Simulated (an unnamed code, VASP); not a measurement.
# One calculation of CaF2, two programs

The input INCAR:

```
ALGO = Normal
EDIFF = 1E-6
ENCUT = 600
GGA = PS
GGA_COMPAT = F
ISIF = 2
ISMEAR = 0
LASPH = T
LCHARG = F
LREAL = F
LWAVE = F
NBANDS = 19
NELM = 120
PREC = Accurate
SIGMA = 0.05
```

The input KPOINTS:

```
k-points
0
Gamma
  8 8 8
```

Contents of POSCAR:

```
CaF2
1.0
    3.8552499257      0.0000000000      0.0000000000
    0.0000000000      3.8552499257      0.0000000000
    0.0000000000      0.0000000000      2.8594431738
Ca F
1 2
Direct
    0.0000000000      0.0000000000      0.5000000000
    0.0000000000      0.5000000000      0.0000000000
    0.5000000000      0.0000000000      0.0000000000
```

Input for the unnamed code:

```yaml
crystal:
  lattice:
    - [3.8552499257, 0.0, 0.0]
    - [0.0, 3.8552499257, 0.0]
    - [0.0, 0.0, 2.8594431738]
  atoms:
    - { symbol: Ca, position: [0.0, 0.0, 0.5] }
    - { symbol: F, position: [0.0, 0.5, 0.0] }
    - { symbol: F, position: [0.5, 0.0, 0.0] }
basis:
  ecutwfc: 420
kpoints:
  mp_grid: { grid: [8, 8, 8] }
hamiltonian:
  xc: pbesol
scf:
  occupations: { method: gaussian, width: 0.05 }
output:
  forces: true
  stress: true
  eigenvalues: true
```

Alike in both runs: task single point; functional PBEsol; k mesh 8 × 8 × 8; occupations gaussian, width 0.05 eV; no spin polarisation.

|  | VASP | unnamed code |
| --- | --- | --- |
| version | VASP 6.6.1 | unnamed code |
| potentials or method | VASP PAW PBE potentials, release 64 (Ca_sv, F), cutoff 600 eV | scalar-relativistic, plane waves, PAW |
| valence electrons in the cell | 24 | 24 |

The unnamed code gave:

* gap on the k mesh at the Fermi level (eV): 4.96
* least direct gap on the mesh (eV): 5.61
* pressure (GPa): -3.5
* traceless stress, the component that is largest in VASP (GPa): 10.05

Question: What did VASP give for the same quantities?

Answer: gap on the k mesh at the Fermi level (eV): 4.95; least direct gap on the mesh (eV): 5.59; pressure (GPa): -3.3; traceless stress, the component that is largest in VASP (GPa): 10.15.

VASP's potentials were made for PBE, not for PBEsol. With one functional, cell and mesh, what is left measures potentials, basis and numerics.

Time and hardware:

|  | unnamed code | VASP |
| --- | --- | --- |
| wall time | 3.3 s | not given |
| run on | 1 thread | 1 core |
| processor | not recorded | AMD EPYC 9R45 (Zen 5) |
| launch command | `dft run input.yaml --threads 1 --pin off --max-ram 1228MiB --backend cpu --events-out ev --progress --plain --runs-dir out` | `mpirun -np 1 vasp_std > vasp.out` |

Each time is that of a single run on a host shared with other jobs, which can slow it. A time includes anything else that the run computed. The unnamed code was a development build. These times show the scale of the cost.
